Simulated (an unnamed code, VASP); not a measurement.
**Two plane-wave programs on Si**

```
CELL_PARAMETERS angstrom
10.86000 0.00000 0.00000
0.00000 10.86000 0.00000
0.00000 0.00000 10.86000
ATOMIC_POSITIONS crystal
Si 0.51949 0.99565 0.02038
Si 0.72224 0.25429 0.02833
Si 0.87135 0.37775 0.12781
Si 0.73013 0.99608 0.23097
Si 0.86218 0.12103 0.36302
Si 0.99487 0.00338 0.00224
Si 0.12480 0.12572 0.12571
Si 0.25393 0.24836 0.00183
Si 0.37843 0.37767 0.12358
Si 0.49615 0.50716 0.99703
Si 0.62491 0.62562 0.12570
Si 0.75272 0.74535 0.99786
Si 0.87282 0.87278 0.12485
Si 0.25487 0.00349 0.24913
Si 0.39131 0.13123 0.35940
Si 0.52759 0.25420 0.22304
Si 0.62693 0.37779 0.37215
Si 0.75359 0.50716 0.25443
Si 0.87879 0.63025 0.37969
Si 0.50145 0.00337 0.49581
Si 0.62489 0.12575 0.62570
Si 0.74872 0.24847 0.49661
Si 0.87480 0.37143 0.62426
Si 0.74837 0.00341 0.75561
Si 0.85850 0.13126 0.89205
Si 0.00088 0.49700 0.99956
Si 0.12486 0.62423 0.12572
Si 0.24685 0.75292 0.99946
Si 0.37677 0.87262 0.12668
Si 0.99584 0.24848 0.24964
Si 0.12341 0.37159 0.37563
Si 0.24889 0.49696 0.25183
Si 0.37193 0.62179 0.37854
Si 0.49711 0.74530 0.25358
Si 0.62400 0.87282 0.37368
Si 0.99563 0.00170 0.49634
Si 0.12485 0.12538 0.62563
Si 0.25545 0.24819 0.49504
Si 0.37494 0.37146 0.62715
Si 0.49859 0.49697 0.50165
Si 0.62477 0.62419 0.62561
Si 0.75107 0.75297 0.50368
Si 0.87458 0.87967 0.62839
Si 0.25420 0.00187 0.75499
Si 0.38772 0.12098 0.88846
Si 0.50107 0.24849 0.75476
Si 0.62281 0.37784 0.87923
Si 0.75104 0.49702 0.74957
Si 0.87772 0.62172 0.87279
Si 0.00278 0.75293 0.25196
Si 0.12763 0.87969 0.37525
Si 0.00065 0.49889 0.50157
Si 0.12486 0.62559 0.62570
Si 0.24944 0.75179 0.50115
Si 0.37522 0.87971 0.62306
Si 0.99430 0.24816 0.75633
Si 0.12634 0.37150 0.87582
Si 0.24905 0.49888 0.74987
Si 0.37091 0.63022 0.87175
Si 0.49864 0.75290 0.74771
Si 0.62579 0.87271 0.87757
Si 0.00033 0.75174 0.75034
Si 0.12221 0.87977 0.87603
```

Alike in both runs: functional PBE; k mesh 1 × 1 × 1; occupations gaussian, width 0.02 eV; no spin polarisation.

The unnamed code relaxed the structure, and its values are those at the end. VASP's run is a single point on that final structure, the one shown.

|  | VASP | unnamed code |
| --- | --- | --- |
| version | VASP 6.6.1 | unnamed code |
| potentials or method | VASP PAW PBE potentials, release 64 (Si) | scalar-relativistic, plane waves, PAW |
| plane-wave cutoff (eV) | 520 | 420 |
| valence electrons in the cell | 252 | 252 |

```csv
,VASP,unnamed code,unnamed code less VASP
rms of the force components (eV/Å),0.004,0.003,-0.0008
```

The functional is the same, so the differences come from potentials, cutoffs and numerics.

Time and hardware:

|  | unnamed code | VASP |
| --- | --- | --- |
| wall time | 47 s | not given |
| run on | 4 threads | 1 core |
| processor | Arm Neoverse V1 | Intel Xeon Platinum 8559C (Emerald Rapids) |
| launch command | `dft run input.yaml --threads 4 --pin off --max-ram 10240MiB --backend cpu --events-out ev --progress --plain --runs-dir out` | `mpirun -np 1 vasp_gam > vasp.out` |

Each run was timed once on a shared host, so it is rough. The unnamed code's time covers its whole relaxation, of 11 steps. The unnamed code was a development build.
